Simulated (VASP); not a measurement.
# MgI2 (P-3m1) in VASP: single point with PBE+D3(BJ)

Aim: the single point of MgI2 with PBE+D3(BJ).

Program: VASP 6.6.1. These are calculated values, not measurements. Logs are shortened: lines on timing, memory, paths and dates and some standing lists are left out, and cuts for length are marked.

## Step 1: The cell of the first run

Symmetry: P-3m1, No. 164, trigonal system. Conventional cell: a = 4.125 Å, b = 4.125 Å, c = 6.833 Å, α = 90.00°, β = 90.00°, γ = 120.00°. Mg (site symmetry -3m) has 6 I at 2.91 Å within 3.8 Å. Within 3.8 Å of I (site symmetry 3m) lie 3 Mg at 2.91 Å.

## Step 2: Single point, PBE+D3(BJ)

Contents of INCAR:

```
PREC     = Accurate       # precision mode
ENCUT    = 600            # plane-wave cutoff, eV
EDIFF    = 1E-6           # SCF threshold, eV
ISMEAR   = 0              # smearing method
SIGMA    = 0.02           # smearing width, eV
LREAL    = False          # projectors in reciprocal space
LASPH    = True           # aspherical terms in the spheres
NELM     = 120            # most SCF steps
ALGO     = Normal         # electronic algorithm
ISIF     = 2              # what is computed and relaxed
LWAVE    = False          # write WAVECAR
LCHARG   = True           # write CHGCAR
GGA      = PE             # functional
IVDW     = 12             # dispersion correction
LELF     = True           # ELF
LVHAR    = True         
NBANDS   = 15             # bands
GGA_COMPAT= False
```

Contents of KPOINTS:

```
Automatic mesh
0
Gamma
  6 6 4
```

Contents of POSCAR:

```
MgI2
1.0
    4.1249013292      0.0000000000      0.0000000000
   -2.0624506646      3.5722693392      0.0000000000
    0.0000000000      0.0000000000      6.8329095215
Mg I
1 2
Direct
    0.0000000000      0.0000000000      0.0000000000
    0.3333333333      0.6666666667      0.7545625036
    0.6666666667      0.3333333333      0.2454374964
```

Potentials or basis: VASP PAW PBE potentials, release 64 (Mg, I).

Run with:

```
cat potpaw_PBE.64/Mg/POTCAR potpaw_PBE.64/I/POTCAR > POTCAR
mpirun -np 1 vasp_std > vasp.out
```

OUTCAR:

```text
PREC = Accurate
   ENCUT = 600
   EDIFF = 1E-6
   ISMEAR = 0
   LREAL = False
   LASPH = True
   NELM = 120
   ISIF = 2
   GGA = PE
   IVDW = 12
 IVDW          = 12

 ion  position               nearest neighbor table
   1  0.000  0.000  0.000-   2 2.91   3 2.91   3 2.91   2 2.91   3 2.91   2 2.91
   2  0.333  0.667  0.755-   1 2.91   1 2.91   1 2.91
   3  0.667  0.333  0.245-   1 2.91   1 2.91   1 2.91

  LATTYP: Found a hexagonal cell.
 ALAT       =     4.1249013292
 C/A-ratio  =     1.6565025382

  Lattice vectors:

 A1 = (   4.1249013292,   0.0000000000,   0.0000000000)
 A2 = (  -2.0624506646,   3.5722693392,   0.0000000000)
 A3 = (   0.0000000000,   0.0000000000,   6.8329095215)

Analysis of symmetry for initial positions (statically):
=====================================================================
 Subroutine PRICEL returns:
 Original cell was already a primitive cell.

 Routine SETGRP: Setting up the symmetry group for a
 hexagonal supercell.

 Subroutine GETGRP returns: Found 12 space group operations
 (whereof 12 operations were pure point group operations)
 out of a pool of 24 trial point group operations.

The static configuration has the point symmetry D_3d.

Analysis of symmetry for dynamics (positions and initial velocities):
=====================================================================
 Subroutine PRICEL returns:
 Original cell was already a primitive cell.

 Routine SETGRP: Setting up the symmetry group for a
 hexagonal supercell.

 Subroutine GETGRP returns: Found 12 space group operations
 (whereof 12 operations were pure point group operations)
 out of a pool of 24 trial point group operations.

The dynamic configuration has the point symmetry D_3d.

 Subroutine INISYM returns: Found 12 space group operations
 (whereof 12 operations are pure point group operations),
 and found     1 'primitive' translations

----------------------------------------------------------------------------------------

                                     Primitive cell

  volume of cell :     100.6847

  direct lattice vectors                    reciprocal lattice vectors
     4.124901329  0.000000000  0.000000000     0.242430041  0.139967050  0.000000000
    -2.062450665  3.572269339  0.000000000     0.000000000  0.279934099  0.000000000
     0.000000000  0.000000000  6.832909522     0.000000000  0.000000000  0.146350540

  length of vectors
[... 93 lines left out ...]
   PSTRESS=    0.0 pullay stress
   NELECT =      16.0000    total number of electrons
   NUPDOWN=      -1.0000    fix difference up-down
   EMIN   =  10.00;   EMAX   =-10.00  energy-range for DOS
   EFERMI =   0.00;   METHOD = LEGACY
   ISMEAR =     0;   SIGMA  =   0.02  broadening in eV -4-tet -1-fermi 0-gaus
   EFERMI_NEDOS =   21; number of points for ismear=-14 and -15
   IALGO  =     38    algorithm
   IMIX   =      4    mixing-type and parameters
     AMIX     =   0.40;   BMIX     =  1.00
     AMIX_MAG =   1.60;   BMIX_MAG =  1.00
  volume/ion in A,a.u.               =      33.56       226.48
  Fermi-wavevector in a.u.,A,eV,Ry     =   0.886735  1.675686 10.698239  0.786298
  Thomas-Fermi vector in A             =   2.007940
   LORBIT       =      0    0 simple, 1 ext, 2 COOP (PROOUT), +10 PAW based schemes
   GGA     = PE    functional components
   LHFCALC =     F    Hartree Fock is set to
   AEXX    =    0.0000 exact exchange contribution
   IVDW    =    12    specifies the selected vdW correction
   LEPSILON=     F    determine dielectric tensor
   LRPA    =     F    only Hartree local field effects (RPA)
 non-spin polarized calculation
 Gauss-broadening in eV      SIGMA  =   0.02
  energy-cutoff  :      600.00
  volume of cell :      100.68
 maximum number of plane-waves:      3386
 NGX is ok and might be reduce to    36

 number of electron      16.0000000 magnetization

 Free energy of the ion-electron system (eV)
  ---------------------------------------------------
  ext. energy  EPLUGINS =         0.00000000
  ---------------------------------------------------
  free energy    TOTEN  =        -7.68035735 eV

  energy without entropy =       -7.68035735  energy(sigma->0) =       -7.68035735

 E-fermi :   2.6135     XC(G=0):  -8.3013

 val. band max:        2.4846965151   @ k =   0.0000   0.0000   0.0000
 cond. band min:       6.0059289006   @ k =   0.5000   0.0000   0.2500
 fundamental gap:      3.5212323855
 Fermi energy:         2.6135447251

 k-point     1 :       0.0000    0.0000    0.0000
  band No.  band energies     occupation
      1      -9.6500      2.00000
      2      -8.9205      2.00000
      3      -1.1547      2.00000
      4       2.0511      2.00000
      5       2.0511      2.00000
      6       2.4395      2.00000
      7       2.4395      2.00000
      8       2.4847      2.00000
      9       6.2304      0.00000
     10       7.2888      0.00000
     11       9.2318      0.00000
     12       9.2318      0.00000
     13       9.9259      0.00000
     14      10.6642      0.00000
[... 401 lines left out ...]
      2      -8.7261      2.00000
      3      -0.7106      2.00000
      4      -0.3430      2.00000
      5      -0.3430      2.00000
      6       0.1979      2.00000
      7       1.9211      2.00000
      8       1.9211      2.00000
      9       7.3067      0.00000
     10       8.1820      0.00000
     11       8.1820      0.00000
     12       9.7579      0.00000
     13      10.8759      0.00000
     14      11.1447      0.00000
     15      11.3676      0.00000

------------------------ aborting loop because EDIFF is reached ----------------------------------------

 Edisp (eV)   -0.94580

 E8    (eV) :    -0.4233

  FORCE on cell =-STRESS in cart. coord.  units (eV):
  Direction    XX          YY          ZZ          XY          YZ          ZX
  --------------------------------------------------------------------------------------
  -------------------------------------------------------------------------------------
  Total      -0.03797    -0.03797    -0.04134    -0.00000     0.00000     0.00000
  in kB      -0.60422    -0.60422    -0.65779    -0.00000     0.00000     0.00000
  external pressure =       -0.62 kB  Pullay stress =        0.00 kB

 VOLUME and BASIS-vectors are now :
 -----------------------------------------------------------------------------
  energy-cutoff  :      600.00
  volume of cell :      100.68
      direct lattice vectors                 reciprocal lattice vectors
     4.124901329  0.000000000  0.000000000     0.242430041  0.139967050  0.000000000
    -2.062450665  3.572269339  0.000000000     0.000000000  0.279934099  0.000000000
     0.000000000  0.000000000  6.832909522     0.000000000  0.000000000  0.146350540

 POSITION                                       TOTAL-FORCE (eV/Angst)
 -----------------------------------------------------------------------------------
      0.00000      0.00000      0.00000         0.000000      0.000000      0.000000
     -0.00000      2.38151      5.15586         0.000000      0.000000      0.010028
      2.06245      1.19076      1.67705        -0.000000     -0.000000     -0.010028
 -----------------------------------------------------------------------------------
    total drift:                               -0.000000      0.000000     -0.000000

  FREE ENERGIE OF THE ION-ELECTRON SYSTEM (eV)
  ---------------------------------------------------
  free  energy   TOTEN  =        -8.6261598687 eV

  energy  without entropy=       -8.6261598687  energy(sigma->0) =       -8.62615987
```

OSZICAR:

```text
N       E                     dE             d eps       ncg     rms          rms(c)
DAV:   1     0.781430261725E+02    0.78143E+02   -0.62006E+03   720   0.937E+02
DAV:   2    -0.179006761732E+01   -0.79933E+02   -0.73434E+02   987   0.138E+02
DAV:   3    -0.771483402392E+01   -0.59248E+01   -0.59003E+01   972   0.427E+01
DAV:   4    -0.782461777293E+01   -0.10978E+00   -0.10978E+00   972   0.682E+00
DAV:   5    -0.782573310280E+01   -0.11153E-02   -0.11153E-02   987   0.631E-01    0.412E+00
DAV:   6    -0.770466093256E+01    0.12107E+00   -0.10771E-01   825   0.168E+00    0.279E+00
DAV:   7    -0.768201635799E+01    0.22645E-01   -0.11834E-01   846   0.172E+00    0.727E-01
DAV:   8    -0.768021879152E+01    0.17976E-02   -0.75373E-03   832   0.497E-01    0.266E-01
DAV:   9    -0.768036566761E+01   -0.14688E-03   -0.99866E-04   965   0.188E-01    0.102E-01
DAV:  10    -0.768035079962E+01    0.14868E-04   -0.37336E-05   944   0.428E-02    0.365E-02
DAV:  11    -0.768035684916E+01   -0.60495E-05   -0.14547E-05   888   0.236E-02    0.248E-02
DAV:  12    -0.768035734706E+01   -0.49790E-06   -0.71548E-07   752   0.483E-03
   1 F= -.86261599E+01 E0= -.86261599E+01  d E =-.739351E-22
```

Wall time 62 s (1 thread of Intel Xeon (Emerald Rapids), shared host); peak memory 0.27 GiB.

Results:

```
Free energy                : -8.6262 eV
Pressure                   : -0.1 GPa
Largest force              : 0.010 eV/Å
Band gap on the k mesh     : 3.52 eV (least direct gap 3.75 eV)
Dispersion energy per atom : -0.315 eV
```

Forces on the atoms (eV/Å):
```
Mg   0.000  0.000  0.000
I    0.000  0.000  0.010
I    0.000  0.000 -0.010
```

Caveat: spin-orbit coupling is left out, which moves the levels of the heavy elements.
